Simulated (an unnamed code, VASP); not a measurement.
# TlSi2 in VASP and in the unnamed code

INCAR

```
  PREC = Accurate
  ENCUT = 600
  EDIFF = 1E-7
  ISMEAR = 0
  SIGMA = 0.1
  LREAL = F
  LASPH = T
  NELM = 60
  ALGO = Normal
  ISIF = 3
  LWAVE = F
  LCHARG = F
  GGA = PE
  IBRION = 2
  NSW = 100
  EDIFFG = -0.01
```

KPOINTS

```
regular mesh
0
Gamma
  8 8 8
```

File POSCAR:

```
TlSi2
1.0
    0.0000000000      3.9014128206      3.9014128206
    3.9014128206      0.0000000000      3.9014128206
    3.9014128206      3.9014128206      0.0000000000
Tl Si
2 4
Direct
    0.0000000000      0.0000000000      0.0000000000
    0.2500000000      0.2500000000      0.2500000000
    0.6250000000      0.6250000000      0.6250000000
    0.1250000000      0.6250000000      0.6250000000
    0.6250000000      0.6250000000      0.1250000000
    0.6250000000      0.1250000000      0.6250000000
```

Input for the unnamed code:

```yaml
crystal:
  lattice:
    - [0.0, 3.9014128206, 3.9014128206]
    - [3.9014128206, 0.0, 3.9014128206]
    - [3.9014128206, 3.9014128206, 0.0]
  atoms:
    - { symbol: Tl, position: [0.0, 0.0, 0.0] }
    - { symbol: Tl, position: [0.25, 0.25, 0.25] }
    - { symbol: Si, position: [0.625, 0.625, 0.625] }
    - { symbol: Si, position: [0.125, 0.625, 0.625] }
    - { symbol: Si, position: [0.625, 0.625, 0.125] }
    - { symbol: Si, position: [0.625, 0.125, 0.625] }
basis:
  ecutwfc: 420
kpoints:
  mp_grid: { grid: [8, 8, 8] }
hamiltonian:
  xc: pbe
scf:
  occupations: { method: gaussian, width: 0.1 }
output:
  forces: true
  stress: true
  eigenvalues: true
relax:
  adjacent_minimum: "off"
  f_tol: 0.01
  max_steps: 80
  cell: { stress_tol: 0.05 }
```

Alike in both runs: task relaxation of cell and atoms; functional PBE; k mesh 8 × 8 × 8; occupations gaussian, width 0.1 eV; no spin polarisation.

|  | VASP | unnamed code |
| --- | --- | --- |
| version | VASP 6.6.1 | unnamed code |
| potentials or method | VASP PAW PBE potentials, release 64 (Tl_d, Si) | scalar-relativistic, plane waves, PAW |
| plane-wave cutoff (eV) | 600 | 420 |
| valence electrons in the cell | 42 | 42 |

The unnamed code gave:

| Item | Value |
| --- | --- |
| gap on the k mesh at the Fermi level, each at its own relaxed structure (eV) | none |
| relaxed volume (Å³/atom) | 20.37 |
| relaxed length of the cell vector where the two differ most in proportion (Å) | 5.571 |

**Question.** Which values does VASP return?

**Answer.** gap on the k mesh at the Fermi level, each at its own relaxed structure (eV): none; relaxed volume (Å³/atom): 20.37; relaxed length of the cell vector where the two differ most in proportion (Å): 5.570.

A gap of «none» marks a metal or a gap that the smearing closes.

Neither program's run includes spin-orbit coupling. Noted on VASP's run: too few bands were computed for a metal, which touches its energy and stress.

Cost of the runs:

|  | VASP | unnamed code |
| --- | --- | --- |
| wall time | not given | 24 s |
| run on | 1 core | 1 thread |
| processor | Intel Xeon 8259CL | Arm Neoverse V1 |
| launch command | `mpirun -np 1 vasp_std > vasp.out` | `dft run input.yaml --threads 1 --pin off --max-ram 2560MiB --backend cpu --events-out ev --progress --plain --runs-dir out` |

Each time is that of a single run on a host shared with other jobs, which can slow it. The unnamed code's time covers its whole relaxation, of 4 steps. The unnamed code was a development build.
